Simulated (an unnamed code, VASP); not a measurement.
BeGa3 in VASP and in the unnamed code

```
Be Ga
1.0
     4.12958    0.00000    0.00000
     0.00000    4.12958    0.00000
     0.00000    0.00000    3.72789
Be Ga
1 3
Direct
  0.00000 0.00000 0.00000
  0.00000 0.50000 0.50000
  0.50000 0.00000 0.50000
  0.50000 0.50000 0.00000
```

Alike in both runs: functional PBE; k mesh 4 × 4 × 6; occupations gaussian, width 0.1 eV; no spin polarisation.

The unnamed code relaxed the structure, and its values are those at the end. VASP's run is a single point on that final structure, the one shown.

|  | VASP | unnamed code |
| --- | --- | --- |
| version | VASP 6.6.1 | unnamed code |
| potentials or method | VASP PAW PBE potentials, release 64 (Be, Ga_d) | scalar-relativistic, plane waves, PAW |
| plane-wave cutoff (eV) | 520 | 420 |
| valence electrons in the cell | 41 | 41 |

```csv
,VASP,unnamed code,unnamed code less VASP
gap on the k mesh at the Fermi level (eV),none,none,-
pressure (GPa),0.2,0.0,-0.23
```

A gap of «none» marks a metal or a gap that the smearing closes.

The k mesh is coarse, so the values compare programs but aren't converged.

Time and hardware:

- unnamed code: 12 s of wall time on 1 thread of an AMD EPYC 7B13 (Zen 3), started by `dft run input.yaml --threads 1 --pin off --max-ram 2560MiB --backend cpu --events-out ev --progress --plain --runs-dir out`.

Each time is that of a single run on a host shared with other jobs, which can slow it. The unnamed code's time covers its whole relaxation, of 7 steps. The unnamed code was a development build. These times show the scale of the cost.
